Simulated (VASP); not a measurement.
# Ni (Fm-3m) in VASP: further runs

Runs on Ni. Level: r2SCAN. Tasks: single point.

Everything below comes from runs of VASP 6.6.1. Logs are shortened: lines on timing, memory, paths and dates and some standing lists are left out, and cuts for length are marked.

## 1. The cell of the first run

It takes space group Fm-3m (No. 225, cubic). The conventional cell has a = 3.466 Å, b = 3.466 Å, c = 3.466 Å, α = 90.00°, β = 90.00°, γ = 90.00°. Within 3.2 Å of Ni (site symmetry m-3m) lie 12 Ni at 2.45 Å.

## 2. Single point, r2SCAN

File POSCAR:

```
Ni
1.0
    0.0000000000      1.7330608651      1.7330608651
    1.7330608651      0.0000000000      1.7330608651
    1.7330608651      1.7330608651      0.0000000000
Ni
1
Direct
    0.0000000000      0.0000000000      0.0000000000
```

File INCAR.step1:

```
PREC = Accurate ; ENCUT = 520
ISMEAR = -1 ; SIGMA = 0.1
LREAL = F ; LASPH = T
NELM = 100 ; NBANDS = 11
GGA = PE ; ALGO = Normal
EDIFF = 1E-4 ; LWAVE = T
LCHARG = F
```

File INCAR.step2:

```
PREC = Accurate ; ENCUT = 520
EDIFF = 1E-6 ; ISMEAR = -1
SIGMA = 0.1 ; LREAL = F
LASPH = T ; NELM = 100
ALGO = Normal ; ISIF = 2
LWAVE = F ; LCHARG = F
METAGGA = R2SCAN ; LMIXTAU = T
NBANDS = 11 ; ISTART = 1
```

File KPOINTS:

```
regular mesh
0
Gamma
  12 12 12
```

Potentials or basis: VASP PAW PBE potentials, release 64 (Ni).

Command:

```
$ cat potpaw_PBE.64/Ni/POTCAR > POTCAR
$ cp INCAR.step1 INCAR
$ mpirun -np 1 vasp_std > vasp.out
$ cp INCAR.step2 INCAR
$ mpirun -np 1 vasp_std > vasp.out
```

OUTCAR:

```text
PREC = Accurate
   ENCUT = 520
   EDIFF = 1E-6
   ISMEAR = -1
   LREAL = F
   LASPH = T
   NELM = 100
   ISIF = 2
   METAGGA = R2SCAN
   ISTART = 1

 ion  position               nearest neighbor table
   1  0.000  0.000  0.000-

  LATTYP: Found a face centered cubic cell.
 ALAT       =     3.4661217302

  Lattice vectors:

 A1 = (   0.0000000000,   1.7330608651,   1.7330608651)
 A2 = (   1.7330608651,   0.0000000000,   1.7330608651)
 A3 = (   1.7330608651,   1.7330608651,   0.0000000000)

Analysis of symmetry for initial positions (statically):
=====================================================================
 Subroutine PRICEL returns:
 Original cell was already a primitive cell.

 Routine SETGRP: Setting up the symmetry group for a
 face centered cubic supercell.

 Subroutine GETGRP returns: Found 48 space group operations
 (whereof 48 operations were pure point group operations)
 out of a pool of 48 trial point group operations.

The static configuration has the point symmetry O_h .

Analysis of symmetry for dynamics (positions and initial velocities):
=====================================================================
 Subroutine PRICEL returns:
 Original cell was already a primitive cell.

 Routine SETGRP: Setting up the symmetry group for a
 face centered cubic supercell.

 Subroutine GETGRP returns: Found 48 space group operations
 (whereof 48 operations were pure point group operations)
 out of a pool of 48 trial point group operations.

The dynamic configuration has the point symmetry O_h .

 Subroutine INISYM returns: Found 48 space group operations
 (whereof 48 operations are pure point group operations),
 and found     1 'primitive' translations

----------------------------------------------------------------------------------------

                                     Primitive cell

  volume of cell :      10.4105

  direct lattice vectors                    reciprocal lattice vectors
     0.000000000  1.733060865  1.733060865    -0.288506890  0.288506890  0.288506890
     1.733060865  0.000000000  1.733060865     0.288506890 -0.288506890  0.288506890
     1.733060865  1.733060865  0.000000000     0.288506890  0.288506890 -0.288506890

  length of vectors
     2.450918180  2.450918180  2.450918180     0.499708591  0.499708591  0.499708591

  position of ions in fractional coordinates (direct lattice)
     0.000000000  0.000000000  0.000000000

  ion indices of the primitive-cell ions
   primitive index   ion index
                 1           1

----------------------------------------------------------------------------------------

 KPOINTS: regular mesh

Automatic generation of k-mesh.
 Grid dimensions read from file:
 generate k-points for:   12   12   12

 Generating k-lattice:

  Cartesian coordinates                     Fractional coordinates (reciprocal lattice)
    -0.024042241  0.024042241  0.024042241     0.083333333  0.000000000  0.000000000
     0.024042241 -0.024042241  0.024042241     0.000000000  0.083333333  0.000000000
     0.024042241  0.024042241 -0.024042241     0.000000000  0.000000000  0.083333333

  Length of vectors
     0.041642383  0.041642383  0.041642383

  Shift w.r.t. Gamma in fractional coordinates (k-lattice)
     0.000000000  0.000000000  0.000000000

 Subroutine IBZKPT returns following result:
 ===========================================

 Found     72 irreducible k-points:

 Following reciprocal coordinates:
            Coordinates               Weight
  0.000000  0.000000  0.000000      1.000000
  0.083333  0.000000  0.000000      8.000000
  0.166667  0.000000  0.000000      8.000000
  0.250000  0.000000  0.000000      8.000000
  0.333333  0.000000  0.000000      8.000000
  0.416667  0.000000  0.000000      8.000000
[... 16 lines left out ...]
  0.500000  0.166667  0.000000     24.000000
 -0.416667  0.166667  0.000000     24.000000
 [... further k-points ...]
   k-points           NKPTS =     72   k-points in BZ     NKDIM =     72   number of bands    NBANDS=     11
   number of dos      NEDOS =    301   number of ions     NIONS =      1
   total plane-waves  NPLWV =   5832
   dimension x,y,z NGX =    18 NGY =   18 NGZ =   18
   dimension x,y,z NGXF=    36 NGYF=   36 NGZF=   36
   ions per type =               1
   NGX,Y,Z   is equivalent  to a cutoff of  12.21, 12.21, 12.21 a.u.
   NGXF,Y,Z  is equivalent  to a cutoff of  24.42, 24.42, 24.42 a.u.
 SYSTEM =  unknown system
   PREC   = accura    normal or accurate (medium, high low for compatibility)
   ISTART =      1    job   : 0-new  1-cont  2-samecut
   ICHARG =      0    charge: 1-file 2-atom 10-const
   ISPIN  =      1    spin polarized calculation?
   LNONCOLLINEAR =      F non collinear calculations
   LSORBIT =      F    spin-orbit coupling
   LASPH  =      T    aspherical Exc in radial PAW
   ENCUT  =  520.0 eV  38.22 Ry    6.18 a.u.   4.56  4.56  4.56*2*pi/ulx,y,z
   NELM   =    100;   NELMIN=  2; NELMDL=  0     # of ELM steps
   EDIFF  = 0.1E-05   stopping-criterion for ELM
   LREAL  =      F    real-space projection
   EDIFFG = 0.1E-04   stopping-criterion for IOM
   NSW    =      0    number of steps for IOM
   IBRION =     -1    ionic relax: 0-MD 1-quasi-New 2-CG
   NFREE  =      0    steps in history (QN), initial steepest desc. (CG)
   ISIF   =      2    stress and relaxation
   ISYM   =      2    0-nonsym 1-usesym 2-fastsym
   POTIM  = 0.5000    time-step for ionic-motion
   TEBEG  =    0.0;   TEEND  =   0.0 temperature during run
   PSTRESS=    0.0 pullay stress
   NELECT =      10.0000    total number of electrons
   NUPDOWN=      -1.0000    fix difference up-down
   EMIN   =  10.00;   EMAX   =-10.00  energy-range for DOS
   EFERMI =   0.00;   METHOD = LEGACY
   ISMEAR =    -1;   SIGMA  =   0.10  broadening in eV -4-tet -1-fermi 0-gaus
   EFERMI_NEDOS =   21; number of points for ismear=-14 and -15
   IALGO  =     38    algorithm
   IMIX   =      4    mixing-type and parameters
     AMIX     =   0.40;   BMIX     =  1.00
     AMIX_MAG =   1.60;   BMIX_MAG =  1.00
  volume/ion in A,a.u.               =      10.41        70.25
  Fermi-wavevector in a.u.,A,eV,Ry     =   1.615292  3.052459 35.499885  2.609168
  Thomas-Fermi vector in A             =   2.710063
   LORBIT       =      0    0 simple, 1 ext, 2 COOP (PROOUT), +10 PAW based schemes
   METAGGA = R2SCAN    functional components
   LHFCALC =     F    Hartree Fock is set to
   AEXX    =    0.0000 exact exchange contribution
   IVDW    =     0    specifies the selected vdW correction
   LEPSILON=     F    determine dielectric tensor
   LRPA    =     F    only Hartree local field effects (RPA)
 non-spin polarized calculation
  energy-cutoff  :      520.00
  volume of cell :       10.41
 maximum number of plane-waves:       295
   NGX =  9   NGY =  9   NGZ =  9

 number of electron       9.9999995 magnetization

 Free energy of the ion-electron system (eV)
  ---------------------------------------------------
  ext. energy  EPLUGINS =         0.00000000
  ---------------------------------------------------
  free energy    TOTEN  =       -11.87776291 eV

  energy without entropy =      -11.80031104  energy(sigma->0) =      -11.83903698

 E-fermi :   9.6260     XC(G=0): -14.6578

 val. band max:        9.6168447147   @ k =  -0.3333   0.4167   0.0833
 cond. band min:       9.6396233903   @ k =   0.5000   0.2500   0.0000
 fundamental gap:      0.0227786757
 Fermi energy:         9.6260023629

 k-point     1 :       0.0000    0.0000    0.0000
  band No.  band energies     occupation
      1       0.1297      2.00000
      2       7.6093      2.00000
      3       7.6093      2.00000
      4       7.6093      2.00000
      5       8.7276      1.99975
      6       8.7276      1.99975
      7      34.7581      0.00000
      8      39.4320      0.00000
      9      39.4320      0.00000
     10      39.4321      0.00000
     11      42.3369      0.00000

 k-point     2 :       0.0833    0.0000    0.0000
  band No.  band energies     occupation
      1       0.4206      2.00000
      2       7.5273      2.00000
      3       7.6742      2.00000
      4       7.6743      2.00000
      5       8.7009      1.99981
      6       8.7009      1.99981
      7      33.7441      0.00000
      8      36.7856      0.00000
      9      38.8020      0.00000
     10      38.8021      0.00000
     11      43.2626      0.00000

 k-point     3 :       0.1667    0.0000    0.0000
  band No.  band energies     occupation
      1       1.2630      2.00000
      2       7.3323      2.00000
      3       7.7993      2.00000
      4       7.7994      2.00000
      5       8.6887      1.99983
      6       8.6887      1.99983
      7      29.8088      0.00000
      8      35.7125      0.00000
      9      37.8687      0.00000
     10      37.8688      0.00000
     11      43.6230      0.00000

 k-point     4 :       0.2500    0.0000    0.0000
  band No.  band energies     occupation
      1       2.5342      2.00000
      2       7.1845      2.00000
      3       7.8058      2.00000
      4       7.8059      2.00000
      5       8.8566      1.99909
      6       8.8566      1.99909
      7      25.3640      0.00000
      8      34.9682      0.00000
      9      37.1610      0.00000
     10      37.1611      0.00000
     11      42.9525      0.00000
[... 239 lines left out ...]
 k-point    22 :       0.4167    0.1667    0.0000
  band No.  band energies     occupation
      1       4.8759      2.00000
      2       6.7405      2.00000
      3       7.4386      2.00000
      4       8.0862      2.00000
      5       9.5424      1.39533
      6      10.2552      0.00370
      7      20.6466      0.00000
      8      30.1349      0.00000
      9      31.3197      0.00000
     10      34.1161      0.00000
     11      45.0316      0.00000

 k-point    23 :       0.5000    0.1667    0.0000
  band No.  band energies     occupation
      1       5.3489      2.00000
      2       6.8737      2.00000
      3       7.6094      2.00000
      4       7.9691      2.00000
      5       9.6070      1.09473
      6      11.7852      0.00000
      7      17.4274      0.00000
      8      28.7688      0.00000
      9      31.8237      0.00000
     10      33.8658      0.00000
     11      44.8369      0.00000

 k-point    24 :      -0.4167    0.1667    0.0000
  band No.  band energies     occupation
      1       5.4237      2.00000
      2       6.9587      2.00000
      3       7.6813      2.00000
      4       7.9142      2.00000
      5       9.4406      1.72924
      6      12.3046      0.00000
      7      16.7606      0.00000
      8      27.7694      0.00000
      9      33.0186      0.00000
     10      34.1185      0.00000
     11      43.8881      0.00000

 [... further k-points ...]
[... 5 lines left out ...]
  --------------------------------------------------------------------------------------
  -------------------------------------------------------------------------------------
  Total        0.0336666      0.0336666      0.0336666     -0.0000000     -0.0000000     -0.0000000
  in kB        5.1813014      5.1813014      5.1813014     -0.0000000     -0.0000000     -0.0000000
  external PRESSURE =       5.1813014 kB  Pullay stress =       0.0000000 kB

 VOLUME and BASIS-vectors are now :
 -----------------------------------------------------------------------------
  energy-cutoff  :      520.00
  volume of cell :       10.41
      direct lattice vectors                 reciprocal lattice vectors
     0.000000000  1.733060865  1.733060865    -0.288506890  0.288506890  0.288506890
     1.733060865  0.000000000  1.733060865     0.288506890 -0.288506890  0.288506890
     1.733060865  1.733060865  0.000000000     0.288506890  0.288506890 -0.288506890

 POSITION                                       TOTAL-FORCE (eV/Angst)
 -----------------------------------------------------------------------------------
      0.00000      0.00000      0.00000        -0.000000     -0.000000     -0.000000
 -----------------------------------------------------------------------------------
    total drift:                                0.000000     -0.000000      0.000000

  FREE ENERGIE OF THE ION-ELECTRON SYSTEM (eV)
  ---------------------------------------------------
  free  energy   TOTEN  =       -11.8777629087 eV

  energy  without entropy=      -11.8003110431  energy(sigma->0) =      -11.83903698
```

Run time: 14 s. Hardware: 1 thread of Intel Xeon 6975P-C (Granite Rapids), shared host; peak memory 0.12 GiB.

What came out:

```
Free energy            : -11.8778 eV
Pressure               : 0.5 GPa
Band gap on the k mesh : zero (band 5 reaches 9.81 eV, above the bottom of band 6 at 8.69 eV)
```

Caveat: the PAW data sets were made with another functional, which shifts forces and pressure a little; the run has no spin polarisation.

[end of part 1 of 2]
